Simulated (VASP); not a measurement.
Here is a VASP 6.6.1 calculation.

File INCAR:

```
PREC = Accurate
ENCUT = 690
EDIFF = 1E-7
ISMEAR = 0
SIGMA = 0.1
LREAL = F
LASPH = T
NELM = 300
ALGO = All
ISIF = 3
LWAVE = F
LCHARG = F
GGA = PE
IBRION = 2
NSW = 90
EDIFFG = -0.04
GGA_COMPAT = F
NELMIN = 4
LMAXMIX = 6
ISEARCH = 1
KPAR = 4
```

Contents of KPOINTS:

```
Automatic mesh
0
Gamma
  6 6 4
```

The input POSCAR:

```
ErH
1.0
    3.5704575400      0.0000000000      0.0000000000
   -1.7852287700      3.0921069300      0.0000000000
    0.0000000000      0.0000000000      4.7299226000
Er H
2 2
Direct
    0.3333333300      0.6666666700      0.2500000000
    0.6666666700      0.3333333300      0.7500000000
    0.0000000000      0.0000000000      0.0000000000
    0.0000000000      0.0000000000      0.5000000000
```

Potentials or basis: VASP PAW PBE potentials, release 64 (Er, H).

The run is started by

```bash
$ cat potpaw_PBE.64/Er/POTCAR potpaw_PBE.64/H/POTCAR > POTCAR
$ mpirun -np 4 vasp_std > vasp.out
```

Q: Estimate the relaxed cell.

A: a = 3.553 Å, b = 3.553 Å, c = 5.548 Å, α = 90.00°, β = 90.00°, γ = 120.00°.

Q: Estimate the relaxed volume.

A: 15.16 Å³/atom.

Q: Predict the space group after relaxing (to 0.1 Å).

A: P6_3/mmc (No. 194).

Q: Estimate the band gap on the k mesh.

A: Zero (bands 23 and 24 overlap by 0.02 eV).

The path:
```csv
step,energy change (eV),largest force (eV/Å),pressure (GPa),volume (Å³)
1,0.0000,0.0000,7.81,52.22
2,-0.2387,0.0000,2.39,57.15
3,-0.3109,0.0000,-1.14,61.78
4,-0.3118,0.0000,-1.56,62.46
5,-0.3564,0.0000,-1.03,61.71
6,-0.3784,0.0000,-0.26,60.59
7,-0.3785,0.0000,-0.26,60.65
```

Caveat: the volume moved by over 15 % at a fixed basis, so the end points are rough; spin-orbit coupling is left out, which moves the levels of the heavy elements; semilocal functionals describe open f shells poorly, which spoils levels, moments and volumes. Spin polarisation is off, so any magnetic state and its effect on volume and gap are missing.

Cost: the PBE cell relaxation behind this (4 atoms in its input) took 18 min (wall time) on 4 MPI ranks of Intel Xeon Platinum 8259CL (Skylake/Cascade Lake). The host was shared, so the time is rough.
